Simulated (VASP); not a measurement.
# HfWS5 (P4/mmm) in VASP: single point with PBE

Aim: the single point of HfWS5 with PBE.

Everything below comes from runs of VASP 6.6.1. Logs are shortened: lines on timing, memory, paths and dates and some standing lists are left out, and cuts for length are marked.

## 1. The cell of the first run

Symmetry: P4/mmm, No. 123, tetragonal system. The conventional cell has a = 4.360 Å, b = 4.360 Å, c = 6.174 Å, α = 90.00°, β = 90.00°, γ = 90.00°. Hf (site symmetry 4/mmm) has 12 S at 2.78 to 3.08 Å within 3.7 Å. Within 3.4 Å of W (site symmetry 4/mmm) lie 10 S at 2.57 to 3.09 Å. S (site symmetry 2mm) has 2 W at 2.57 Å and 7 S at 2.72 to 3.08 Å and 2 Hf at 2.78 Å within 3.4 Å. S (site symmetry 4/mmm) has 8 S at 2.78 Å and 4 Hf at 3.08 Å and 2 W at 3.09 Å within 3.7 Å.

## 2. Single point, PBE, collinear spin, ferromagnetic start

INCAR

```
SYSTEM = HfWS5
ALGO = Normal ; EDIFF = 1E-6
ENCUT = 500 ; GGA = PE
GGA_COMPAT = .False. ; ISIF = 2
ISMEAR = 0 ; ISPIN = 2
LASPH = .True. ; LCHARG = .False.
LMAXMIX = 4 ; LORBIT = 11
LREAL = .False. ; LWAVE = .False.
MAGMOM = 0 0.4 0 0 0 0 0 ; NBANDS = 40
NELM = 200 ; PREC = Accurate
SIGMA = 0.1
```

KPOINTS

```
k-points
0
Gamma
  8 8 6
  0 0 0
```

POSCAR

```
HfWS5
1.0
    4.3602689170      0.0000000000      0.0000000000
    0.0000000000      4.3602689170      0.0000000000
    0.0000000000      0.0000000000      6.1739932121
Hf W S
1 1 5
Direct
    0.5000000000      0.5000000000      0.0000000000
    0.0000000000      0.0000000000      0.5000000000
    0.0000000000      0.5000000000      0.2797928484
    0.0000000000      0.5000000000      0.7202071516
    0.5000000000      0.0000000000      0.2797928484
    0.5000000000      0.0000000000      0.7202071516
    0.0000000000      0.0000000000      0.0000000000
```

Potentials or basis: VASP PAW PBE potentials, release 64 (Hf_pv, W_sv, S).

Command:

```bash
$ cat potpaw_PBE.64/Hf_pv/POTCAR potpaw_PBE.64/W_sv/POTCAR potpaw_PBE.64/S/POTCAR > POTCAR
$ mpirun -np 1 vasp_std > vasp.out
```

OUTCAR:

```text
SYSTEM = HfWS5
   EDIFF = 1E-6
   ENCUT = 500
   GGA = PE
   ISIF = 2
   ISMEAR = 0
   ISPIN = 2
   LASPH = .True.
   LORBIT = 11
   LREAL = .False.
   NELM = 200
   PREC = Accurate

 ion  position               nearest neighbor table
   1  0.500  0.500  0.000-   3 2.78   4 2.78   5 2.78   6 2.78   5 2.78   6 2.78   3 2.78   4 2.78
                             7 3.08   7 3.08   7 3.08   7 3.08
   2  0.000  0.000  0.500-   3 2.57   4 2.57   5 2.57   6 2.57   3 2.57   4 2.57   5 2.57   6 2.57
                             7 3.09   7 3.09
   3  0.000  0.500  0.280-   2 2.57   2 2.57   4 2.72   7 2.78   1 2.78   7 2.78   1 2.78
   4  0.000  0.500  0.720-   2 2.57   2 2.57   3 2.72   7 2.78   1 2.78   7 2.78   1 2.78
   5  0.500  0.000  0.280-   2 2.57   2 2.57   6 2.72   7 2.78   1 2.78   1 2.78   7 2.78
   6  0.500  0.000  0.720-   2 2.57   2 2.57   5 2.72   7 2.78   1 2.78   1 2.78   7 2.78
   7  0.000  0.000  0.000-   3 2.78   4 2.78   5 2.78   6 2.78   3 2.78   4 2.78   5 2.78   6 2.78
                             1 3.08   1 3.08   1 3.08   1 3.08   2 3.09   2 3.09

  LATTYP: Found a simple tetragonal cell.
 ALAT       =     4.3602689170
 C/A-ratio  =     1.4159661548

  Lattice vectors:

 A1 = (   4.3602689170,   0.0000000000,   0.0000000000)
 A2 = (   0.0000000000,   4.3602689170,   0.0000000000)
 A3 = (   0.0000000000,   0.0000000000,   6.1739932121)

Analysis of symmetry for initial positions (statically):
=====================================================================
 Subroutine PRICEL returns:
 Original cell was already a primitive cell.

 Routine SETGRP: Setting up the symmetry group for a
 simple tetragonal supercell.

 Subroutine GETGRP returns: Found 16 space group operations
 (whereof 16 operations were pure point group operations)
 out of a pool of 16 trial point group operations.

The static configuration has the point symmetry D_4h.

Analysis of symmetry for dynamics (positions and initial velocities):
=====================================================================
 Subroutine PRICEL returns:
 Original cell was already a primitive cell.

 Routine SETGRP: Setting up the symmetry group for a
 simple tetragonal supercell.

 Subroutine GETGRP returns: Found 16 space group operations
 (whereof 16 operations were pure point group operations)
 out of a pool of 16 trial point group operations.

The dynamic configuration has the point symmetry D_4h.

Analysis of structural, dynamic, and magnetic symmetry:
=====================================================================
 Subroutine PRICEL returns:
 Original cell was already a primitive cell.

 Routine SETGRP: Setting up the symmetry group for a
 simple tetragonal supercell.

 Subroutine GETGRP returns: Found 16 space group operations
 (whereof 16 operations were pure point group operations)
 out of a pool of 16 trial point group operations.

The overall configuration has the point symmetry D_4h.

 Subroutine INISYM returns: Found 16 space group operations
 (whereof 16 operations are pure point group operations),
 and found     1 'primitive' translations

----------------------------------------------------------------------------------------

                                     Primitive cell

  volume of cell :     117.3796

  direct lattice vectors                    reciprocal lattice vectors
     4.360268917  0.000000000  0.000000000     0.229343653  0.000000000  0.000000000
     0.000000000  4.360268917  0.000000000     0.000000000  0.229343653  0.000000000
     0.000000000  0.000000000  6.173993212     0.000000000  0.000000000  0.161969728

  length of vectors
     4.360268917  4.360268917  6.173993212     0.229343653  0.229343653  0.161969728

  position of ions in fractional coordinates (direct lattice)
     0.500000000  0.500000000  0.000000000
     0.000000000  0.000000000  0.500000000
     0.000000000  0.500000000  0.279792848
     0.000000000  0.500000000  0.720207152
     0.500000000  0.000000000  0.279792848
     0.500000000  0.000000000  0.720207152
     0.000000000  0.000000000  0.000000000

  ion indices of the primitive-cell ions
   primitive index   ion index
                 1           1
                 2           2
                 3           3
                 4           4
                 5           5
                 6           6
                 7           7

[... 59 lines left out ...]
   NGX,Y,Z   is equivalent  to a cutoff of  12.20, 12.20, 12.92 a.u.
   NGXF,Y,Z  is equivalent  to a cutoff of  24.40, 24.40, 25.85 a.u.
 SYSTEM =  HfWS5
   PREC   = accura    normal or accurate (medium, high low for compatibility)
   ISTART =      0    job   : 0-new  1-cont  2-samecut
   ICHARG =      2    charge: 1-file 2-atom 10-const
   ISPIN  =      2    spin polarized calculation?
   LNONCOLLINEAR =      F non collinear calculations
   LSORBIT =      F    spin-orbit coupling
   LASPH  =      T    aspherical Exc in radial PAW
   ENCUT  =  500.0 eV  36.75 Ry    6.06 a.u.   7.95  7.95 11.26*2*pi/ulx,y,z
   NELM   =    200;   NELMIN=  2; NELMDL= -5     # of ELM steps
   EDIFF  = 0.1E-05   stopping-criterion for ELM
   LREAL  =      F    real-space projection
   EDIFFG = 0.1E-04   stopping-criterion for IOM
   NSW    =      0    number of steps for IOM
   IBRION =     -1    ionic relax: 0-MD 1-quasi-New 2-CG
   NFREE  =      0    steps in history (QN), initial steepest desc. (CG)
   ISIF   =      2    stress and relaxation
   ISYM   =      2    0-nonsym 1-usesym 2-fastsym
   POTIM  = 0.5000    time-step for ionic-motion
   TEBEG  =    0.0;   TEEND  =   0.0 temperature during run
   PSTRESS=    0.0 pullay stress
   NELECT =      54.0000    total number of electrons
   NUPDOWN=      -1.0000    fix difference up-down
   EMIN   =  10.00;   EMAX   =-10.00  energy-range for DOS
   EFERMI =   0.00;   METHOD = LEGACY
   ISMEAR =     0;   SIGMA  =   0.10  broadening in eV -4-tet -1-fermi 0-gaus
   EFERMI_NEDOS =   21; number of points for ismear=-14 and -15
   IALGO  =     38    algorithm
   IMIX   =      4    mixing-type and parameters
     AMIX     =   0.40;   BMIX     =  1.00
     AMIX_MAG =   1.60;   BMIX_MAG =  1.00
  volume/ion in A,a.u.               =      16.77       113.16
  Fermi-wavevector in a.u.,A,eV,Ry     =   1.263791  2.388218 21.730778  1.597167
  Thomas-Fermi vector in A             =   2.397129
   LORBIT       =     11    0 simple, 1 ext, 2 COOP (PROOUT), +10 PAW based schemes
   GGA     = PE    functional components
   LHFCALC =     F    Hartree Fock is set to
   AEXX    =    0.0000 exact exchange contribution
   IVDW    =     0    specifies the selected vdW correction
   LEPSILON=     F    determine dielectric tensor
   LRPA    =     F    only Hartree local field effects (RPA)
 spin polarized calculation
 Gauss-broadening in eV      SIGMA  =   0.10
  energy-cutoff  :      500.00
  volume of cell :      117.38
 maximum number of plane-waves:      3048
 NGX is ok and might be reduce to    32
   NGX = 15   NGY = 15   NGZ = 23

 number of electron      53.9999996 magnetization       0.0012802

 number of electron      53.9999996 magnetization      -0.0003787

 Free energy of the ion-electron system (eV)
  ---------------------------------------------------
  ext. energy  EPLUGINS =         0.00000000
  ---------------------------------------------------
  free energy    TOTEN  =       -45.11734254 eV

  energy without entropy =      -45.08764137  energy(sigma->0) =      -45.10249196

 E-fermi :   7.6558     XC(G=0): -11.3297

 val. band max:        7.6557344448   @ k =   0.5000   0.0000   0.5000
 cond. band min:       7.6560497953   @ k =   0.5000   0.0000   0.5000
 fundamental gap:      0.0003153504
 Fermi energy:         7.6558004402

 spin component 1

 k-point     1 :       0.0000    0.0000    0.0000
  band No.  band energies     occupation
      1     -66.9342      1.00000
      2     -31.1341      1.00000
      3     -31.1341      1.00000
      4     -30.9961      1.00000
      5     -24.0599      1.00000
      6     -24.0449      1.00000
[... 997 lines left out ...]
     38      12.5965      0.00000
     39      13.4529      0.00000

 [... further k-points ...]

 spin component 2

 k-point     1 :       0.0000    0.0000    0.0000
  band No.  band energies     occupation
      1     -66.9343      1.00000
      2     -31.1342      1.00000
      3     -31.1342      1.00000
      4     -30.9962      1.00000
      5     -24.0599      1.00000
      6     -24.0449      1.00000
[... 997 lines left out ...]
     38      12.5964      0.00000
     39      13.4528      0.00000

 [... further k-points ...]

 [bands above 39 left out]

------------------------ aborting loop because EDIFF is reached ----------------------------------------

  FORCE on cell =-STRESS in cart. coord.  units (eV):
  Direction    XX          YY          ZZ          XY          YZ          ZX
  --------------------------------------------------------------------------------------
  -------------------------------------------------------------------------------------
  Total       -0.5358718     -0.5358718     -0.7935486      0.0000000      0.0000000     -0.0000000
  in kB       -7.3144015     -7.3144015    -10.8315695      0.0000000      0.0000000     -0.0000000
  external PRESSURE =      -8.4867908 kB  Pullay stress =       0.0000000 kB

 VOLUME and BASIS-vectors are now :
 -----------------------------------------------------------------------------
  energy-cutoff  :      500.00
  volume of cell :      117.38
      direct lattice vectors                 reciprocal lattice vectors
     4.360268917  0.000000000  0.000000000     0.229343653  0.000000000  0.000000000
     0.000000000  4.360268917  0.000000000     0.000000000  0.229343653  0.000000000
     0.000000000  0.000000000  6.173993212     0.000000000  0.000000000  0.161969728

 POSITION                                       TOTAL-FORCE (eV/Angst)
 -----------------------------------------------------------------------------------
      2.18013      2.18013      0.00000        -0.000000      0.000000     -0.000000
      0.00000      0.00000      3.08700        -0.000000      0.000000     -0.000000
      0.00000      2.18013      1.72744        -0.000000      0.000000      0.041229
      0.00000      2.18013      4.44655        -0.000000      0.000000     -0.041229
      2.18013      0.00000      1.72744        -0.000000      0.000000      0.041229
      2.18013      0.00000      4.44655         0.000000     -0.000000     -0.041229
      0.00000      0.00000      0.00000        -0.000000      0.000000     -0.000000
 -----------------------------------------------------------------------------------
    total drift:                                0.000000     -0.000000     -0.000000

  FREE ENERGIE OF THE ION-ELECTRON SYSTEM (eV)
  ---------------------------------------------------
  free  energy   TOTEN  =       -45.1173425446 eV

  energy  without entropy=      -45.0876413665  energy(sigma->0) =      -45.10249196

 total charge

# of ion       s       p       d       tot
------------------------------------------
    1        0.273   6.313   1.347   7.933
    2        2.308   6.254   3.198  11.760
    3        1.368   2.302   0.000   3.670
    4        1.368   2.302   0.000   3.670
    5        1.368   2.302   0.000   3.670
    6        1.368   2.302   0.000   3.670
    7        1.411   2.184   0.000   3.595
--------------------------------------------------
tot          9.464  23.957   4.545  37.966

 magnetization (x)

# of ion       s       p       d       tot
------------------------------------------
    1       -0.000  -0.000  -0.000  -0.000
    2       -0.000  -0.000  -0.000  -0.000
    3       -0.000  -0.000   0.000  -0.000
    4       -0.000  -0.000   0.000  -0.000
    5       -0.000  -0.000   0.000  -0.000
    6       -0.000  -0.000   0.000  -0.000
    7       -0.000  -0.000   0.000  -0.000
--------------------------------------------------
tot         -0.000  -0.000  -0.000  -0.000
```

Wall time 15 min (1 thread of Intel Xeon 8259CL, shared host); peak memory 0.53 GiB.

Results:

| Property | Result |
| --- | --- |
| Free energy | -45.1173 eV |
| Pressure | -0.8 GPa |
| Largest force | 0.041 eV/Å |
| Band gap on the k mesh | zero (filled and empty bands overlap) |
| Net moment | 0.00 μB per cell |
| Valence electrons inside the program's atomic spheres | Hf 7.93; W 11.76; S 3.67, 3.60 |

Forces in eV/Å, atoms in the order of the input:
```
Hf   0.000  0.000  0.000
W    0.000  0.000  0.000
S    0.000  0.000  0.041
S    0.000  0.000 -0.041
S    0.000  0.000  0.041
S    0.000  0.000 -0.041
S    0.000  0.000  0.000
```

Stress tensor (GPa, compression positive):
```
-0.73  0.00  0.00
 0.00 -0.73  0.00
 0.00  0.00 -1.08
```

Caveat: spin-orbit coupling is left out, which moves the levels of the heavy elements.
